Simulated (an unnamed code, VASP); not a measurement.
Two plane-wave programs on AlGaN2

The input POSCAR:

```
AlGaN2
1.0
    3.0466507372      0.0000000000      0.0000000000
    0.0000000000      3.0466507372      0.0000000000
    0.0000000000      0.0000000000      4.4901955091
Al Ga N
1 1 2
Direct
    0.5000000000      0.5000000000      0.5000000000
    0.0000000000      0.0000000000      0.0000000000
    0.5000000000      0.0000000000      0.7382648100
    0.0000000000      0.5000000000      0.2617351900
```

INCAR.step1

```
SYSTEM = AlGaN2
PREC     = Accurate       ! precision mode
ENCUT    = 1460           ! plane-wave cutoff, eV
ISMEAR   = 0              ! smearing method
SIGMA    = 0.05           ! smearing width, eV
LREAL    = .FALSE.        ! projectors in reciprocal space
LASPH    = .TRUE.         ! aspherical terms in the spheres
NELM     = 120            ! most SCF steps
NBANDS   = 21             ! bands
GGA      = PE             ! functional
ALGO     = Normal         ! electronic algorithm
EDIFF    = 1E-5           ! SCF threshold, eV
LWAVE    = .TRUE.         ! write WAVECAR
LCHARG   = .FALSE.        ! write CHGCAR
GGA_COMPAT= .FALSE.
```

Contents of INCAR.step2:

```
SYSTEM = AlGaN2
PREC     = Accurate       ! precision mode
ENCUT    = 1460           ! plane-wave cutoff, eV
EDIFF    = 1E-6           ! SCF threshold, eV
ISMEAR   = 0              ! smearing method
SIGMA    = 0.05           ! smearing width, eV
LREAL    = .FALSE.        ! projectors in reciprocal space
LASPH    = .TRUE.         ! aspherical terms in the spheres
NELM     = 120            ! most SCF steps
ALGO     = Normal         ! electronic algorithm
ISIF     = 2              ! what is computed and relaxed
LWAVE    = .FALSE.        ! write WAVECAR
LCHARG   = .FALSE.        ! write CHGCAR
METAGGA  = R2SCAN         ! meta-GGA
LMIXTAU  = .TRUE.       
NBANDS   = 21             ! bands
ISTART   = 1            
GGA_COMPAT= .FALSE.
```

The input KPOINTS:

```
Automatic mesh
0
G
  8 8 6
  0 0 0
```

Input for the unnamed code:

```yaml
crystal:
  lattice:
    - [3.0466507372, 0.0, 0.0]
    - [0.0, 3.0466507372, 0.0]
    - [0.0, 0.0, 4.4901955091]
  atoms:
    - { symbol: Al, position: [0.5, 0.5, 0.5] }
    - { symbol: Ga, position: [0.0, 0.0, 0.0] }
    - { symbol: "N", position: [0.5, 0.0, 0.73826481] }
    - { symbol: "N", position: [0.0, 0.5, 0.26173519] }
basis:
  ecutwfc: 500
kpoints:
  mp_grid: { grid: [8, 8, 6] }
hamiltonian:
  xc: r2scan
scf:
  occupations: { method: gaussian, width: 0.05 }
output:
  forces: true
  stress: true
  eigenvalues: true
```

Change from the starting cell: strain -0.030 along x and y, +0.015 along z, atoms carried along.

Alike in both runs: task single point; functional r2SCAN; k mesh 8 × 8 × 6; occupations gaussian, width 0.05 eV; no spin polarisation.

|  | VASP | unnamed code |
| --- | --- | --- |
| version | VASP 6.6.1 | unnamed code |
| potentials or method | VASP PAW PBE potentials, release 64 (Al, Ga_d, N_h) | scalar-relativistic, plane waves, PAW |
| plane-wave cutoff (eV) | 1460 | 500 |
| valence electrons in the cell | 26 | 26 |

```csv
,VASP,unnamed code,unnamed code less VASP
gap on the k mesh at the Fermi level (eV),3.64,3.63,-0.007
least direct gap on the mesh (eV),3.64,3.63,-0.007
pressure (GPa),10.1,9.7,-0.36
"traceless stress, the component that is largest in VASP (GPa)",-4.60,-4.66,-0.058
rms of the force components (eV/Å),0.033,0.073,+0.0404
```

VASP's potentials were made for PBE, not for r2SCAN. Atom by atom the forces differ by 0.040 eV/Å (rms over components). With one functional, cell and mesh, what is left measures potentials, basis and numerics.

How long it took:

- unnamed code: 19 s of wall time on 1 thread of an Intel Xeon at 2.5 GHz (Skylake/Cascade Lake), started by `dft run input.yaml --threads 1 --pin off --max-ram 2560MiB --backend cpu --events-out ev --progress --plain --runs-dir out`.

Each time is that of a single run on a host shared with other jobs, which can slow it. A run may also have computed things that aren't shown. The unnamed code was a development build. These times show the scale of the cost.
